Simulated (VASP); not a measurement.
# Be (Cmce) in VASP: a series of runs

Be is run at these levels: PBEsol; tasks: single point, relaxation of cell and atoms.

All numbers are computed with VASP 6.6.1; they aren't measurements. Logs are shortened: lines on timing, memory, paths and dates and some standing lists are left out, and cuts for length are marked.

**1. The cell of the first run**

Symmetry: Cmce, No. 64, orthorhombic system. The conventional cell has a = 2.510 Å, b = 7.964 Å, c = 3.322 Å, α = 90.00°, β = 90.00°, γ = 90.00°. Within 2.2 Å of Be (site symmetry m) lie 3 Be at 1.64 to 1.67 Å.

**2. Single point, PBEsol**

INCAR

```
  ALGO = Normal
  EDIFF = 1E-6
  ENCUT = 600
  GGA = PS
  GGA_COMPAT = F
  ISIF = 2
  ISMEAR = 0
  LASPH = T
  LCHARG = T
  LELF = T
  LREAL = F
  LVHAR = T
  LWAVE = F
  NBANDS = 12
  NELM = 120
  PREC = Accurate
  SIGMA = 0.1
```

KPOINTS

```
k-points
0
Gamma
  8 8 6
```

POSCAR

```
Be
1.0
    1.2552087572     -3.9817800455      0.0000000000
    1.2552087572      3.9817800455      0.0000000000
    0.0000000000      0.0000000000      3.3219422094
Be
4
Direct
    0.0980000000      0.9020000000      0.9100000000
    0.5980000000      0.4020000000      0.5900000000
    0.9020000000      0.0980000000      0.0900000000
    0.4020000000      0.5980000000      0.4100000000
```

Potentials or basis: VASP PAW PBE potentials, release 64 (Be).

On the command line:

```sh
cat potpaw_PBE.64/Be/POTCAR > POTCAR
mpirun -np 1 vasp_std > vasp.out
```

OUTCAR:

```text
EDIFF = 1E-6
   ENCUT = 600
   GGA = PS
   ISIF = 2
   ISMEAR = 0
   LASPH = T
   LREAL = F
   NELM = 120
   PREC = Accurate

 ion  position               nearest neighbor table
   1  0.098  0.902  0.910-   2 1.64   2 1.64   3 1.67
   2  0.598  0.402  0.590-   1 1.64   1 1.64   4 1.67
   3  0.902  0.098  0.090-   4 1.64   4 1.64   1 1.67
   4  0.402  0.598  0.410-   3 1.64   3 1.64   2 1.67

  LATTYP: Found a base centered orthorhombic cell.
 ALAT       =     2.5104175144
 B/A-ratio  =     3.1722054381
 C/A-ratio  =     1.3232628399

  Lattice vectors:

 A1 = (   1.2552087572,  -3.9817800455,   0.0000000000)
 A2 = (   1.2552087572,   3.9817800455,   0.0000000000)
 A3 = (   0.0000000000,   0.0000000000,   3.3219422094)

Analysis of symmetry for initial positions (statically):
=====================================================================
 Subroutine PRICEL returns:
 Original cell was already a primitive cell.

 Routine SETGRP: Setting up the symmetry group for a
 base centered orthorhombic supercell.

 Subroutine GETGRP returns: Found  8 space group operations
 (whereof  4 operations were pure point group operations)
 out of a pool of  8 trial point group operations.

The static configuration has the point symmetry C_2h.
 The point group associated with its full space group is D_2h.

Analysis of symmetry for dynamics (positions and initial velocities):
=====================================================================
 Subroutine PRICEL returns:
 Original cell was already a primitive cell.

 Routine SETGRP: Setting up the symmetry group for a
 base centered orthorhombic supercell.

 Subroutine GETGRP returns: Found  8 space group operations
 (whereof  4 operations were pure point group operations)
 out of a pool of  8 trial point group operations.

The dynamic configuration has the point symmetry C_2h.
 The point group associated with its full space group is D_2h.

 Subroutine INISYM returns: Found  8 space group operations
 (whereof  4 operations are pure point group operations),
 and found     1 'primitive' translations

----------------------------------------------------------------------------------------

                                     Primitive cell

  volume of cell :      33.2059

  direct lattice vectors                    reciprocal lattice vectors
     1.255208757 -3.981780045  0.000000000     0.398340114 -0.125571979  0.000000000
     1.255208757  3.981780045  0.000000000     0.398340114  0.125571979  0.000000000
     0.000000000  0.000000000  3.321942209     0.000000000  0.000000000  0.301028717

  length of vectors
     4.174939683  4.174939683  3.321942209     0.417663942  0.417663942  0.301028717

  position of ions in fractional coordinates (direct lattice)
     0.098000000  0.902000000  0.910000000
     0.598000000  0.402000000  0.590000000
     0.902000000  0.098000000  0.090000000
     0.402000000  0.598000000  0.410000000

  ion indices of the primitive-cell ions
   primitive index   ion index
                 1           1
                 2           2
                 3           3
                 4           4

----------------------------------------------------------------------------------------

 KPOINTS: k-points

Automatic generation of k-mesh.
 Grid dimensions read from file:
 generate k-points for:    8    8    6

 Generating k-lattice:

  Cartesian coordinates                     Fractional coordinates (reciprocal lattice)
     0.049792514 -0.015696497  0.000000000     0.125000000  0.000000000  0.000000000
     0.049792514  0.015696497  0.000000000     0.000000000  0.125000000  0.000000000
     0.000000000  0.000000000  0.050171453     0.000000000  0.000000000  0.166666667

  Length of vectors
     0.052207993  0.052207993  0.050171453

  Shift w.r.t. Gamma in fractional coordinates (k-lattice)
     0.000000000  0.000000000  0.000000000

 Subroutine IBZKPT returns following result:
 ===========================================

 Found     84 irreducible k-points:

 Following reciprocal coordinates:
            Coordinates               Weight
  0.000000  0.000000  0.000000      1.000000
  0.125000  0.000000  0.000000      4.000000
  0.250000  0.000000  0.000000      4.000000
  0.375000  0.000000  0.000000      4.000000
  0.500000  0.000000  0.000000      2.000000
  0.125000  0.125000  0.000000      2.000000
[... 16 lines left out ...]
  0.125000  0.000000  0.166667      8.000000
  0.250000  0.000000  0.166667      8.000000
 [... further k-points ...]
   k-points           NKPTS =     84   k-points in BZ     NKDIM =     84   number of bands    NBANDS=     12
   number of dos      NEDOS =    301   number of ions     NIONS =      4
   total plane-waves  NPLWV =  36288
   dimension x,y,z NGX =    36 NGY =   36 NGZ =   28
   dimension x,y,z NGXF=    72 NGYF=   72 NGZF=   56
   ions per type =               4
   NGX,Y,Z   is equivalent  to a cutoff of  14.34, 14.34, 14.01 a.u.
   NGXF,Y,Z  is equivalent  to a cutoff of  28.67, 28.67, 28.03 a.u.
 SYSTEM =  unknown system
   PREC   = accura    normal or accurate (medium, high low for compatibility)
   ISTART =      0    job   : 0-new  1-cont  2-samecut
   ICHARG =      2    charge: 1-file 2-atom 10-const
   ISPIN  =      1    spin polarized calculation?
   LNONCOLLINEAR =      F non collinear calculations
   LSORBIT =      F    spin-orbit coupling
   LASPH  =      T    aspherical Exc in radial PAW
   ENCUT  =  600.0 eV  44.10 Ry    6.64 a.u.   8.34  8.34  6.63*2*pi/ulx,y,z
   NELM   =    120;   NELMIN=  2; NELMDL= -5     # of ELM steps
   EDIFF  = 0.1E-05   stopping-criterion for ELM
   LREAL  =      F    real-space projection
   EDIFFG = 0.1E-04   stopping-criterion for IOM
   NSW    =      0    number of steps for IOM
   IBRION =     -1    ionic relax: 0-MD 1-quasi-New 2-CG
   NFREE  =      0    steps in history (QN), initial steepest desc. (CG)
   ISIF   =      2    stress and relaxation
   ISYM   =      2    0-nonsym 1-usesym 2-fastsym
   POTIM  = 0.5000    time-step for ionic-motion
   TEBEG  =    0.0;   TEEND  =   0.0 temperature during run
   PSTRESS=    0.0 pullay stress
   NELECT =       8.0000    total number of electrons
   NUPDOWN=      -1.0000    fix difference up-down
   EMIN   =  10.00;   EMAX   =-10.00  energy-range for DOS
   EFERMI =   0.00;   METHOD = LEGACY
   ISMEAR =     0;   SIGMA  =   0.10  broadening in eV -4-tet -1-fermi 0-gaus
   EFERMI_NEDOS =   21; number of points for ismear=-14 and -15
   IALGO  =     38    algorithm
   IMIX   =      4    mixing-type and parameters
     AMIX     =   0.40;   BMIX     =  1.00
     AMIX_MAG =   1.60;   BMIX_MAG =  1.00
  volume/ion in A,a.u.               =       8.30        56.02
  Fermi-wavevector in a.u.,A,eV,Ry     =   1.018669  1.925005 14.118581  1.037686
  Thomas-Fermi vector in A             =   2.152140
   LORBIT       =      0    0 simple, 1 ext, 2 COOP (PROOUT), +10 PAW based schemes
   GGA     = PS    functional components
   LHFCALC =     F    Hartree Fock is set to
   AEXX    =    0.0000 exact exchange contribution
   IVDW    =     0    specifies the selected vdW correction
   LEPSILON=     F    determine dielectric tensor
   LRPA    =     F    only Hartree local field effects (RPA)
 non-spin polarized calculation
 Gauss-broadening in eV      SIGMA  =   0.10
  energy-cutoff  :      600.00
  volume of cell :       33.21
 maximum number of plane-waves:      1133
 NGX is ok and might be reduce to    36

 number of electron       8.0000000 magnetization

 Free energy of the ion-electron system (eV)
  ---------------------------------------------------
  ext. energy  EPLUGINS =         0.00000000
  ---------------------------------------------------
  free energy    TOTEN  =        -6.74678578 eV

  energy without entropy =       -6.73677900  energy(sigma->0) =       -6.74178239

 E-fermi :   5.8014     XC(G=0): -10.2843

 val. band max:        5.7726133189   @ k =   0.3750   0.1250   0.3333
 cond. band min:       5.8032524951   @ k =   0.2500   0.1250   0.5000
 fundamental gap:      0.0306391763
 Fermi energy:         5.8013796371

 k-point     1 :       0.0000    0.0000    0.0000
  band No.  band energies     occupation
      1      -4.6762      2.00000
      2       1.1935      2.00000
      3       3.8807      2.00000
      4       5.0970      2.00000
      5       6.9898      0.00000
      6      10.2664      0.00000
      7      11.1481      0.00000
      8      12.7320      0.00000
      9      13.5031      0.00000
     10      14.8977      0.00000
     11      15.3969      0.00000
     12      20.7894      0.00000

 k-point     2 :       0.1250    0.0000    0.0000
  band No.  band energies     occupation
      1      -4.3964      2.00000
      2       1.3811      2.00000
      3       4.1181      2.00000
      4       5.5536      1.99954
      5       6.5631      0.00000
      6       9.2303      0.00000
      7      11.0793      0.00000
      8      11.1571      0.00000
      9      13.3844      0.00000
     10      15.7179      0.00000
     11      15.8944      0.00000
     12      21.5213      0.00000

 k-point     3 :       0.2500    0.0000    0.0000
  band No.  band energies     occupation
      1      -3.5585      2.00000
      2       1.9459      2.00000
      3       4.6616      2.00000
      4       4.8516      2.00000
      5       6.8556      0.00000
      6       8.2899      0.00000
      7       8.6856      0.00000
      8      11.0398      0.00000
      9      13.6328      0.00000
     10      14.7498      0.00000
     11      16.9962      0.00000
     12      20.2761      0.00000
[... 286 lines left out ...]
 k-point    23 :       0.1250    0.0000    0.1667
  band No.  band energies     occupation
      1      -4.1332      2.00000
      2       1.7176      2.00000
      3       2.2840      2.00000
      4       5.2880      2.00000
      5       8.5286      0.00000
      6       9.4520      0.00000
      7      10.0461      0.00000
      8      11.4745      0.00000
      9      11.9717      0.00000
     10      15.7845      0.00000
     11      18.1499      0.00000
     12      20.3867      0.00000

 k-point    24 :       0.2500    0.0000    0.1667
  band No.  band energies     occupation
      1      -3.3055      2.00000
      2       2.2536      2.00000
      3       2.7080      2.00000
      4       5.8280      0.70639
      5       6.6279      0.00000
      6       8.0553      0.00000
      7      10.3692      0.00000
      8      10.6029      0.00000
      9      12.5321      0.00000
     10      13.6549      0.00000
     11      17.8916      0.00000
     12      20.6404      0.00000

 [... further k-points ...]
[... 5 lines left out ...]
  --------------------------------------------------------------------------------------
  -------------------------------------------------------------------------------------
  Total       11.8612786      9.5585331     14.2588426      0.0000000      0.0000000      0.0000000
  in kB      572.3040167    461.1970640    687.9859369      0.0000000      0.0000000      0.0000000
  external PRESSURE =     573.8290059 kB  Pullay stress =       0.0000000 kB

 VOLUME and BASIS-vectors are now :
 -----------------------------------------------------------------------------
  energy-cutoff  :      600.00
  volume of cell :       33.21
      direct lattice vectors                 reciprocal lattice vectors
     1.255208757 -3.981780045  0.000000000     0.398340114 -0.125571979  0.000000000
     1.255208757  3.981780045  0.000000000     0.398340114  0.125571979  0.000000000
     0.000000000  0.000000000  3.321942209     0.000000000  0.000000000  0.301028717

 POSITION                                       TOTAL-FORCE (eV/Angst)
 -----------------------------------------------------------------------------------
      1.25521      3.20135      3.02297         0.000000     -5.160202      6.251858
      1.25521     -0.78043      1.95995         0.000000     -5.160202     -6.251858
      1.25521     -3.20135      0.29897         0.000000      5.160202     -6.251858
      1.25521      0.78043      1.36200         0.000000      5.160202      6.251858
 -----------------------------------------------------------------------------------
    total drift:                               -0.000000     -0.000000     -0.000000

  FREE ENERGIE OF THE ION-ELECTRON SYSTEM (eV)
  ---------------------------------------------------
  free  energy   TOTEN  =        -6.7467857783 eV

  energy  without entropy=       -6.7367790030  energy(sigma->0) =       -6.74178239
```

It took 76 s on 1 thread of Intel Xeon 8259CL, shared host; peak memory 0.19 GiB.

Results:

* Free energy: -6.7468 eV
* Pressure: 57.4 GPa
* Largest force: 8.106 eV/Å
* Band gap on the k mesh: zero (bands 4 and 5 overlap by 2.15 eV)

Forces in eV/Å, atoms in the order of the input:
```
Be   0.000 -5.160  6.252
Be   0.000 -5.160 -6.252
Be   0.000  5.160 -6.252
Be   0.000  5.160  6.252
```

Stress tensor (GPa, compression positive):
```
57.23  0.00  0.00
 0.00 46.12  0.00
 0.00  0.00 68.80
```

Caveat: the stress differs along the axes, from 46 to 69 GPa; the PAW data sets were made with another functional, which shifts forces and pressure a little.

**3. Relaxation of cell and atoms, PBEsol**

INCAR

```
ALGO     = Normal         # electronic algorithm
EDIFF    = 1E-7           # SCF threshold, eV
EDIFFG   = -0.04          # ionic threshold
ENCUT    = 600            # plane-wave cutoff, eV
GGA      = PS             # functional
GGA_COMPAT= False        
IBRION   = 2              # ionic algorithm
ISIF     = 3              # what is computed and relaxed
ISMEAR   = 0              # smearing method
LASPH    = True           # aspherical terms in the spheres
LCHARG   = False          # write CHGCAR
LREAL    = False          # projectors in reciprocal space
LWAVE    = False          # write WAVECAR
NELM     = 120            # most SCF steps
NELMIN   = 4            
NSW      = 90             # ionic steps
PREC     = Accurate       # precision mode
SIGMA    = 0.1            # smearing width, eV
```

KPOINTS is that of step 2.

POSCAR is that of step 2.

Potentials or basis: VASP PAW PBE potentials, release 64 (Be).

On the command line:

```sh
cat potpaw_PBE.64/Be/POTCAR > POTCAR
mpirun -np 1 vasp_std > vasp.out
```

Run time: 7.4 min. Hardware: 1 thread of Intel Xeon 8259CL, shared host; peak memory 0.19 GiB.

It converged, with:

```yaml
Free_energy: -14.6457 eV
Relaxed_volume: 8.85 Å³/atom
Relaxed_cell: a = 4.455 Å, b = 4.455 Å, c = 3.612 Å, α = 90.00°, β = 90.00°, γ = 150.42°
Space_group_after_relaxing_to_0.1_Å: Fmmm (No. 69)
Energy_gained_by_relaxing: 1974.7 meV/atom
Ionic_steps: 14
Pressure_after_relaxing: 0.0 GPa
Largest_force_after_relaxing: 0.012 eV/Å
Band_gap_on_the_k_mesh: zero (bands 4 and 5 overlap by 2.19 eV)
```

Forces in eV/Å, atoms in the order of the input:
```
Be   0.000  0.012  0.004
Be   0.000  0.012 -0.004
Be   0.000 -0.012 -0.004
Be   0.000 -0.012  0.004
```

Stress tensor (GPa, compression positive):
```
-0.19  0.00  0.00
 0.00  0.05  0.00
 0.00  0.00  0.09
```

Step by step:
| step | energy change (eV) | largest force (eV/Å) | pressure (GPa) | volume (Å³) |
| --- | --- | --- | --- | --- |
| 1 | 0.0000 | 8.1061 | 57.39 | 33.21 |
| 2 | -6.0939 | 0.8802 | -19.26 | 49.61 |
| 3 | -6.2338 | 1.2664 | -16.05 | 46.41 |
| 4 | -6.2342 | 1.3208 | -15.64 | 46.12 |
| 5 | -7.1657 | 0.9511 | -12.11 | 40.47 |
| 6 | -7.6250 | 0.3659 | -1.98 | 35.17 |
| 7 | -7.6267 | 0.3979 | -0.88 | 34.82 |
| 8 | -7.7576 | 0.2615 | 2.06 | 33.97 |
| 9 | -7.8051 | 0.4049 | 7.23 | 33.10 |
| 10 | -7.8747 | 0.2696 | 4.11 | 34.29 |
| 11 | -7.8748 | 0.2689 | 4.02 | 34.33 |
| 12 | -7.8984 | 0.0520 | 0.08 | 35.35 |
| 13 | -7.8984 | 0.0462 | -0.04 | 35.38 |
| 14 | -7.8989 | 0.0124 | -0.02 | 35.38 |

Final structure:
```cif
data_structure
_symmetry_space_group_name_H-M 'P 1'
_symmetry_Int_Tables_number 1
_cell_length_a 4.4554
_cell_length_b 4.4554
_cell_length_c 3.6115
_cell_angle_alpha 90.000
_cell_angle_beta 90.000
_cell_angle_gamma 150.424
_cell_volume 35.38
loop_
_atom_site_label
_atom_site_type_symbol
_atom_site_fract_x
_atom_site_fract_y
_atom_site_fract_z
_atom_site_occupancy
Be1 Be 0.14198 0.85802 0.99992 1
Be2 Be 0.64198 0.35802 0.50008 1
Be3 Be 0.85802 0.14198 0.00008 1
Be4 Be 0.35802 0.64198 0.49992 1
```

Levels at points of the mesh, in eV from the Fermi level:
```csv
k point,band 1,band 2,band 3,band 4,band 5,band 6,band 7,band 8
"(0.00, 0.00, 0.00)",-10.47,-5.09,-3.74,-2.37,1.54,1.71,4.15,8.82
"(0.50, 0.00, 0.00)",-4.78,-4.78,-1.43,-1.43,3.67,3.67,4.19,4.19
"(0.50, 0.50, 0.00)",-9.52,-8.09,-2.75,-0.75,1.93,3.15,3.17,6.44
"(0.00, 0.00, 0.50)",-8.36,-8.36,-2.32,-2.32,-0.97,-0.97,10.70,10.70
"(0.50, 0.00, 0.50)",-3.74,-3.74,-2.65,-2.65,1.74,1.74,4.42,4.42
"(0.50, 0.50, 0.50)",-7.40,-7.40,-5.83,-5.83,5.02,5.02,7.24,7.24
```

Caveat: the PAW data sets were made with another functional, which shifts forces and pressure a little.

(Continued in part 2 of 2.)

The gap in the log of VASP goes by the Fermi energy; the results here count the filled bands.